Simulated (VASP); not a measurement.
Here is a VASP 6.6.1 calculation.

File INCAR:

```
SYSTEM = HgTe
PREC = Accurate
ENCUT = 500
EDIFF = 1E-6
ISMEAR = 0
SIGMA = 0.01
LREAL = .False.
LASPH = .True.
NELM = 120
ALGO = Normal
ISIF = 2
LWAVE = .False.
LCHARG = .False.
GGA = PS
NBANDS = 36
GGA_COMPAT = .False.
```

The input KPOINTS:

```
regular mesh
0
Gamma
  4 4 2
  0 0 0
```

Contents of POSCAR:

```
HgTe
1.0
    4.6554380000      0.0000000000      0.0000000000
   -2.3277190000      4.0317270000      0.0000000000
    0.0000000000      0.0000000000     10.4231890000
Hg Te
3 3
Direct
    0.3161420000      0.3161420000      0.0000000000
    0.0000000000      0.6838580000      0.6666666667
    0.6838580000      0.0000000000      0.3333333333
    0.4855710000      0.4855710000      0.5000000000
    0.0000000000      0.5144290000      0.1666666667
    0.5144290000      0.0000000000      0.8333333333
```

Potentials or basis: VASP PAW PBE potentials, release 64 (Hg, Te).

Command:

```bash
$ cat potpaw_PBE.64/Hg/POTCAR potpaw_PBE.64/Te/POTCAR > POTCAR
$ mpirun -np 1 vasp_std > vasp.out
```

Task: What does it give for the largest force?

Result: 0.020 eV/Å.

Task: Predict the band gap on the k mesh.

Result: 0.59 eV (least direct gap 0.77 eV).

Task: What does it give for the pressure?

Result: -1.4 GPa.

Forces in eV/Å, atoms in the order of the input:
```
Hg   0.010  0.017  0.000
Hg   0.010 -0.017  0.000
Hg  -0.020  0.000  0.000
Te  -0.007 -0.013  0.000
Te  -0.007  0.013  0.000
Te   0.015  0.000  0.000
```

Caveat: the PAW data sets were made with another functional, which shifts forces and pressure a little; spin-orbit coupling is left out, which moves the levels of the heavy elements. A k mesh can miss the band edges.

The PBEsol single point behind this (6 atoms in its input) needed 2.1 min of wall time on one MPI rank of Intel Xeon 8481C. The host was shared, so the time is rough.
